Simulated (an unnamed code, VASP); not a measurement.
# GaAs in VASP and in the unnamed code

```
As Ga
1.0
     0.00000    2.80788    2.80788
     2.80788    0.00000    2.80788
     2.80788    2.80788    0.00000
As Ga
1 1
Direct
  0.75000 0.75000 0.75000
  0.00000 0.00000 0.00000
```

Alike in both runs: task single point; functional PBEsol-based screened hybrid with a share of 0.25 of exact exchange and HFSCREEN = 0.207; k mesh 4 × 4 × 4; occupations fermi-dirac, width 0.05 eV; no spin polarisation.

|  | VASP | unnamed code |
| --- | --- | --- |
| version | VASP 6.6.1 | unnamed code |
| potentials or method | VASP PAW PBE potentials, release 64 (As, Ga_d) | unnamed-code PAW |
| plane-wave cutoff (eV) | 520 | 420 |
| valence electrons in the cell | 18 | 28 |

|  | VASP | unnamed code | unnamed code less VASP |
| --- | --- | --- | --- |
| gap on the k mesh at the Fermi level (eV) | 1.55 | 1.54 | -0.010 |
| least direct gap on the mesh (eV) | 1.55 | 1.54 | -0.010 |
| pressure (GPa) | 0.7 | 0.9 | +0.14 |

VASP's potentials were made for PBE, not for PBEsol-based screened hybrid. VASP's potentials hold 18 valence electrons a cell and the unnamed code's 28, so a difference there can come from the potentials and not from the codes.

The k mesh is coarse, so the values compare programs but aren't converged.

Time and hardware:

|  | VASP | unnamed code |
| --- | --- | --- |
| wall time | not given | 10 s |
| run on | 1 core | 2 threads |
| processor | AMD EPYC 7R43 (Zen 3) | Arm Neoverse V1 |
| launch command | `mpirun -np 1 vasp_std > vasp.out` | `dft run input.yaml --threads 2 --pin off --max-ram 5632MiB --backend cpu --events-out ev --progress --plain --runs-dir out` |

Each time is that of a single run on a host shared with other jobs, which can slow it. A run may also have computed things that aren't shown. The unnamed code was a development build.
